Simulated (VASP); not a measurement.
# In3O (Pm-3m) in VASP: notebook

Runs on In3O. Level: PBE. Tasks: single point.

Everything below comes from runs of VASP 6.6.1. Logs are shortened: lines on timing, memory, paths and dates and some standing lists are left out, and cuts for length are marked.

## 1. The cell of the first run

It takes space group Pm-3m (No. 221, cubic). Conventional cell: a = 4.429 Å, b = 4.429 Å, c = 4.429 Å, α = 90.00°, β = 90.00°, γ = 90.00°. In (site symmetry 4/mmm) has 8 In at 3.13 Å and 4 O at 3.13 Å within 4.1 Å. Within 4.1 Å of O (site symmetry m-3m) lie 12 In at 3.13 Å.

The cell was generated, and may not be a known phase.

## 2. Single point, PBE

File INCAR:

```
SYSTEM = In3O
ALGO = Normal ; EDIFF = 1E-6
ENCUT = 600 ; GGA = PE
GGA_COMPAT = .FALSE. ; ISIF = 2
ISMEAR = 0 ; LASPH = .TRUE.
LCHARG = .FALSE. ; LREAL = .FALSE.
LWAVE = .FALSE. ; NBANDS = 30
NELM = 120 ; PREC = Accurate
SIGMA = 0.2
```

File KPOINTS:

```
k-points
0
G
  5 5 5
  0 0 0
```

File POSCAR:

```
In3O
1.0
    4.4292931564      0.0000000000      0.0000000000
    0.0000000000      4.4292931564      0.0000000000
    0.0000000000      0.0000000000      4.4292931564
In O
3 1
Direct
    0.5000000000      0.0000000000      0.0000000000
    0.0000000000      0.5000000000      0.0000000000
    0.0000000000      0.0000000000      0.5000000000
    0.5000000000      0.5000000000      0.5000000000
```

Potentials or basis: VASP PAW PBE potentials, release 64 (In_d, O).

On the command line:

```console
cat potpaw_PBE.64/In_d/POTCAR potpaw_PBE.64/O/POTCAR > POTCAR
mpirun -np 1 vasp_std > vasp.out
```

OUTCAR:

```text
SYSTEM = In3O
   EDIFF = 1E-6
   ENCUT = 600
   GGA = PE
   ISIF = 2
   ISMEAR = 0
   LASPH = .TRUE.
   LREAL = .FALSE.
   NELM = 120
   PREC = Accurate

 ion  position               nearest neighbor table
   1  0.500  0.000  0.000-   2 3.13   3 3.13   3 3.13   2 3.13   2 3.13   3 3.13   3 3.13   2 3.13

   2  0.000  0.500  0.000-   1 3.13   3 3.13   3 3.13   1 3.13   3 3.13   3 3.13   1 3.13   1 3.13

   3  0.000  0.000  0.500-   1 3.13   2 3.13   1 3.13   2 3.13   2 3.13   2 3.13   1 3.13   1 3.13

   4  0.500  0.500  0.500-

  LATTYP: Found a simple cubic cell.
 ALAT       =     4.4292931564

  Lattice vectors:

 A1 = (   4.4292931564,   0.0000000000,   0.0000000000)
 A2 = (   0.0000000000,   4.4292931564,   0.0000000000)
 A3 = (   0.0000000000,   0.0000000000,   4.4292931564)

Analysis of symmetry for initial positions (statically):
=====================================================================
 Subroutine PRICEL returns:
 Original cell was already a primitive cell.

 Routine SETGRP: Setting up the symmetry group for a
 simple cubic supercell.

 Subroutine GETGRP returns: Found 48 space group operations
 (whereof 48 operations were pure point group operations)
 out of a pool of 48 trial point group operations.

The static configuration has the point symmetry O_h .

Analysis of symmetry for dynamics (positions and initial velocities):
=====================================================================
 Subroutine PRICEL returns:
 Original cell was already a primitive cell.

 Routine SETGRP: Setting up the symmetry group for a
 simple cubic supercell.

 Subroutine GETGRP returns: Found 48 space group operations
 (whereof 48 operations were pure point group operations)
 out of a pool of 48 trial point group operations.

The dynamic configuration has the point symmetry O_h .

 Subroutine INISYM returns: Found 48 space group operations
 (whereof 48 operations are pure point group operations),
 and found     1 'primitive' translations

----------------------------------------------------------------------------------------

                                     Primitive cell

  volume of cell :      86.8967

  direct lattice vectors                    reciprocal lattice vectors
     4.429293156  0.000000000  0.000000000     0.225769658  0.000000000  0.000000000
     0.000000000  4.429293156  0.000000000     0.000000000  0.225769658  0.000000000
     0.000000000  0.000000000  4.429293156     0.000000000  0.000000000  0.225769658

  length of vectors
     4.429293156  4.429293156  4.429293156     0.225769658  0.225769658  0.225769658

  position of ions in fractional coordinates (direct lattice)
     0.500000000  0.000000000  0.000000000
     0.000000000  0.500000000  0.000000000
     0.000000000  0.000000000  0.500000000
     0.500000000  0.500000000  0.500000000

  ion indices of the primitive-cell ions
   primitive index   ion index
                 1           1
                 2           2
                 3           3
                 4           4

----------------------------------------------------------------------------------------

 KPOINTS: k-points

Automatic generation of k-mesh.
 Grid dimensions read from file:
 generate k-points for:    5    5    5

 Generating k-lattice:

  Cartesian coordinates                     Fractional coordinates (reciprocal lattice)
     0.045153932  0.000000000  0.000000000     0.200000000  0.000000000  0.000000000
     0.000000000  0.045153932  0.000000000     0.000000000  0.200000000  0.000000000
     0.000000000  0.000000000  0.045153932     0.000000000  0.000000000  0.200000000

  Length of vectors
     0.045153932  0.045153932  0.045153932

  Shift w.r.t. Gamma in fractional coordinates (k-lattice)
     0.000000000  0.000000000  0.000000000

 Subroutine IBZKPT returns following result:
 ===========================================

 Found     10 irreducible k-points:

 Following reciprocal coordinates:
            Coordinates               Weight
  0.000000  0.000000  0.000000      1.000000
  0.200000  0.000000  0.000000      6.000000
  0.400000  0.000000  0.000000      6.000000
  0.200000  0.200000  0.000000     12.000000
  0.400000  0.200000  0.000000     24.000000
  0.400000  0.400000  0.000000     12.000000
  0.200000  0.200000  0.200000      8.000000
  0.400000  0.200000  0.200000     24.000000
  0.400000  0.400000  0.200000     24.000000
  0.400000  0.400000  0.400000      8.000000
   k-points           NKPTS =     10   k-points in BZ     NKDIM =     10   number of bands    NBANDS=     30
   number of dos      NEDOS =    301   number of ions     NIONS =      4
   total plane-waves  NPLWV =  46656
   dimension x,y,z NGX =    36 NGY =   36 NGZ =   36
   dimension x,y,z NGXF=    72 NGYF=   72 NGZF=   72
   ions per type =               3   1
   NGX,Y,Z   is equivalent  to a cutoff of  13.51, 13.51, 13.51 a.u.
   NGXF,Y,Z  is equivalent  to a cutoff of  27.02, 27.02, 27.02 a.u.
 SYSTEM =  In3O
   PREC   = accura    normal or accurate (medium, high low for compatibility)
   ISTART =      0    job   : 0-new  1-cont  2-samecut
   ICHARG =      2    charge: 1-file 2-atom 10-const
   ISPIN  =      1    spin polarized calculation?
   LNONCOLLINEAR =      F non collinear calculations
   LSORBIT =      F    spin-orbit coupling
   LASPH  =      T    aspherical Exc in radial PAW
   ENCUT  =  600.0 eV  44.10 Ry    6.64 a.u.   8.85  8.85  8.85*2*pi/ulx,y,z
   NELM   =    120;   NELMIN=  2; NELMDL= -5     # of ELM steps
   EDIFF  = 0.1E-05   stopping-criterion for ELM
   LREAL  =      F    real-space projection
   EDIFFG = 0.1E-04   stopping-criterion for IOM
   NSW    =      0    number of steps for IOM
   IBRION =     -1    ionic relax: 0-MD 1-quasi-New 2-CG
   NFREE  =      0    steps in history (QN), initial steepest desc. (CG)
   ISIF   =      2    stress and relaxation
   ISYM   =      2    0-nonsym 1-usesym 2-fastsym
   POTIM  = 0.5000    time-step for ionic-motion
   TEBEG  =    0.0;   TEEND  =   0.0 temperature during run
   PSTRESS=    0.0 pullay stress
   NELECT =      45.0000    total number of electrons
   NUPDOWN=      -1.0000    fix difference up-down
   EMIN   =  10.00;   EMAX   =-10.00  energy-range for DOS
   EFERMI =   0.00;   METHOD = LEGACY
   ISMEAR =     0;   SIGMA  =   0.20  broadening in eV -4-tet -1-fermi 0-gaus
   EFERMI_NEDOS =   21; number of points for ismear=-14 and -15
   IALGO  =     38    algorithm
   IMIX   =      4    mixing-type and parameters
     AMIX     =   0.40;   BMIX     =  1.00
     AMIX_MAG =   1.60;   BMIX_MAG =  1.00
  volume/ion in A,a.u.               =      21.72       146.60
  Fermi-wavevector in a.u.,A,eV,Ry     =   1.314653  2.484335 23.515131  1.728313
  Thomas-Fermi vector in A             =   2.444891
   LORBIT       =      0    0 simple, 1 ext, 2 COOP (PROOUT), +10 PAW based schemes
   GGA     = PE    functional components
   LHFCALC =     F    Hartree Fock is set to
   AEXX    =    0.0000 exact exchange contribution
   IVDW    =     0    specifies the selected vdW correction
   LEPSILON=     F    determine dielectric tensor
   LRPA    =     F    only Hartree local field effects (RPA)
 non-spin polarized calculation
 Gauss-broadening in eV      SIGMA  =   0.20
  energy-cutoff  :      600.00
  volume of cell :       86.90
 maximum number of plane-waves:      2945
 NGX is ok and might be reduce to    36

 number of electron      44.9999986 magnetization

 Free energy of the ion-electron system (eV)
  ---------------------------------------------------
  ext. energy  EPLUGINS =         0.00000000
  ---------------------------------------------------
  free energy    TOTEN  =       -12.52409097 eV

  energy without entropy =      -12.49463981  energy(sigma->0) =      -12.50936539

 E-fermi :   6.6429     XC(G=0): -10.2900

 val. band max:        6.5522780903   @ k =   0.4000   0.2000   0.2000
 cond. band min:       6.6746171220   @ k =   0.4000   0.4000   0.0000
 fundamental gap:      0.1223390317
 Fermi energy:         6.6428936713

 k-point     1 :       0.0000    0.0000    0.0000
  band No.  band energies     occupation
      1      -9.4577      2.00000
      2      -8.3181      2.00000
      3      -8.3181      2.00000
      4      -8.3181      2.00000
      5      -8.2769      2.00000
      6      -8.0820      2.00000
[... 22 lines left out ...]
     29      12.4560      0.00000
     30      15.9689      0.00000

 k-point     2 :       0.2000    0.0000    0.0000
  band No.  band energies     occupation
      1      -9.4320      2.00000
      2      -8.3080      2.00000
      3      -8.2545      2.00000
      4      -8.2545      2.00000
      5      -8.2325      2.00000
      6      -8.0730      2.00000
[... 22 lines left out ...]
     29      13.0393      0.00000
     30      14.7318      0.00000

 k-point     3 :       0.4000    0.0000    0.0000
  band No.  band energies     occupation
      1      -9.3891      2.00000
      2      -8.2907      2.00000
      3      -8.1464      2.00000
      4      -8.0827      2.00000
      5      -8.0827      2.00000
      6      -8.0519      2.00000
[... 22 lines left out ...]
     29      12.8466      0.00000
     30      14.6239      0.00000

 k-point     4 :       0.2000    0.2000    0.0000
  band No.  band energies     occupation
      1      -9.4143      2.00000
      2      -8.2658      2.00000
      3      -8.2351      2.00000
      4      -8.2245      2.00000
      5      -8.1729      2.00000
      6      -8.0492      2.00000
[... 154 lines left out ...]
     29      13.4446      0.00000
     30      14.9403      0.00000

 k-point     9 :       0.4000    0.4000    0.2000
  band No.  band energies     occupation
      1      -9.3998      2.00000
      2      -8.1778      2.00000
      3      -8.1245      2.00000
      4      -8.0995      2.00000
      5      -8.0777      2.00000
      6      -7.9941      2.00000
[... 22 lines left out ...]
     29      14.5222      0.00000
     30      15.0942      0.00000

 k-point    10 :       0.4000    0.4000    0.4000
  band No.  band energies     occupation
      1      -9.4311      2.00000
      2      -8.1957      2.00000
      3      -8.1485      2.00000
      4      -8.1485      2.00000
      5      -8.0803      2.00000
      6      -8.0803      2.00000
[... 22 lines left out ...]
     29      15.5015      0.00000
     30      16.9365      0.00000

------------------------ aborting loop because EDIFF is reached ----------------------------------------

  FORCE on cell =-STRESS in cart. coord.  units (eV):
  Direction    XX          YY          ZZ          XY          YZ          ZX
  --------------------------------------------------------------------------------------
  -------------------------------------------------------------------------------------
  Total        0.2641901      0.2641901      0.2641901     -0.0000000     -0.0000000     -0.0000000
  in kB        4.8710641      4.8710641      4.8710641     -0.0000000     -0.0000000     -0.0000000
  external PRESSURE =       4.8710641 kB  Pullay stress =       0.0000000 kB

 VOLUME and BASIS-vectors are now :
 -----------------------------------------------------------------------------
  energy-cutoff  :      600.00
  volume of cell :       86.90
      direct lattice vectors                 reciprocal lattice vectors
     4.429293156  0.000000000  0.000000000     0.225769658  0.000000000  0.000000000
     0.000000000  4.429293156  0.000000000     0.000000000  0.225769658  0.000000000
     0.000000000  0.000000000  4.429293156     0.000000000  0.000000000  0.225769658

 POSITION                                       TOTAL-FORCE (eV/Angst)
 -----------------------------------------------------------------------------------
      2.21465      0.00000      0.00000         0.000000      0.000000      0.000000
      0.00000      2.21465      0.00000         0.000000      0.000000      0.000000
      0.00000      0.00000      2.21465         0.000000      0.000000      0.000000
      2.21465      2.21465      2.21465         0.000000      0.000000      0.000000
 -----------------------------------------------------------------------------------
    total drift:                                0.000000      0.000000     -0.000000

  FREE ENERGIE OF THE ION-ELECTRON SYSTEM (eV)
  ---------------------------------------------------
  free  energy   TOTEN  =       -12.5240909719 eV

  energy  without entropy=      -12.4946398054  energy(sigma->0) =      -12.50936539
```

It took 41 s on 1 thread of Intel Xeon 8481C, shared host; peak memory 0.21 GiB.

Results:

- Free energy: -12.5241 eV
- Pressure: 0.5 GPa
- Band gap on the k mesh: zero (an odd number of electrons rules out a gap without spin polarisation)

Caveat: spin-orbit coupling is left out, which moves the levels of the heavy elements.

(Part 1 of 2 ends here.)

The gap in the log of VASP goes by the Fermi energy; the results here count the filled bands.